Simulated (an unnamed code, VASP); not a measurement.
## One calculation of BiSbSe, two programs

Contents of INCAR:

```
SYSTEM = BiSbSe
ALGO = Normal
EDIFF = 1E-7
ENCUT = 520
GGA = PE
ISIF = 2
ISMEAR = -1
LASPH = .TRUE.
LCHARG = .FALSE.
LREAL = .FALSE.
LWAVE = .FALSE.
NBANDS = 20
NELM = 100
PREC = Accurate
SIGMA = 0.05
```

Contents of KPOINTS:

```
k-points
0
G
  7 7 6
  0 0 0
```

Contents of POSCAR:

```
BiSbSe
1.0
    4.8166155100      0.0000000000      0.0000000000
   -2.4083077600      4.1713113900      0.0000000000
    0.0000000000      0.0000000000      4.7024033100
Sb Bi Se
1 1 1
Direct
    0.6517890000      0.3266040000      0.5084670000
   -0.0013980000     -0.0034630000      0.0065640000
    0.3347570000      0.6641260000      0.4950100000
```

input.yaml

```yaml
crystal:
  lattice:
    - [4.81661551, 0.0, 0.0]
    - [-2.40830776, 4.17131139, 0.0]
    - [0.0, 0.0, 4.70240331]
  atoms:
    - { symbol: Sb, position: [0.651789, 0.326604, 0.508467] }
    - { symbol: Bi, position: [-0.001398, -0.003463, 0.006564] }
    - { symbol: Se, position: [0.334757, 0.664126, 0.49501] }
kpoints:
  mp_grid: { grid: [7, 7, 6] }
scf:
  occupations: { method: fermi_dirac, width: 0.05 }
hamiltonian:
  xc: pbe
  pseudopotentials: { kind: all_electron, lapw: { basis_error: 0.001 } }
output:
  forces: true
  stress: true
  eigenvalues: true
  populations: true
```

Change from the starting cell: atoms moved at random, drawn with an rms of 0.05 Å.

Alike in both runs: task single point; functional PBE; k mesh 7 × 7 × 6; occupations fermi-dirac, width 0.05 eV; no spin polarisation.

|  | VASP | unnamed code |
| --- | --- | --- |
| version | VASP 6.6.1 | unnamed code |
| potentials or method | VASP PAW PBE potentials, release 64 (Sb, Bi_d, Se), cutoff 520 eV | all-electron LAPW, scalar-relativistic |

The unnamed code gave:

```
gap on the k mesh at the Fermi level (eV)                     : none
pressure (GPa)                                                : -1.1
traceless stress, the component that is largest in VASP (GPa) : -4.50
rms of the force components (eV/Å)                            : 0.107
```

Which values does VASP return?

gap on the k mesh at the Fermi level (eV): none; pressure (GPa): -1.1; traceless stress, the component that is largest in VASP (GPa): -4.49; rms of the force components (eV/Å): 0.108.

Atom by atom the forces differ by 0.002 eV/Å (rms over components). A gap of «none» marks a metal or a gap that the smearing closes. The unnamed code ran all-electron here, and VASP with PAW potentials.

Spin-orbit coupling is off throughout.

Cost of the runs:

|  | VASP | unnamed code |
| --- | --- | --- |
| wall time | not given | 155 s |
| run on | 1 core | 2 threads |
| processor | Intel Xeon 6975P-C (Granite Rapids) | Arm Neoverse V1 |
| launch command | `mpirun -np 1 vasp_std > vasp.out` | `dft run input.yaml --threads 2 --pin off --max-ram 6144MiB --backend cpu --events-out ev --progress --plain --runs-dir out` |

Each run was timed once on a host shared with other jobs, which can slow it. A time includes anything else that the run computed. The unnamed code was a development build. These times show the scale of the cost.
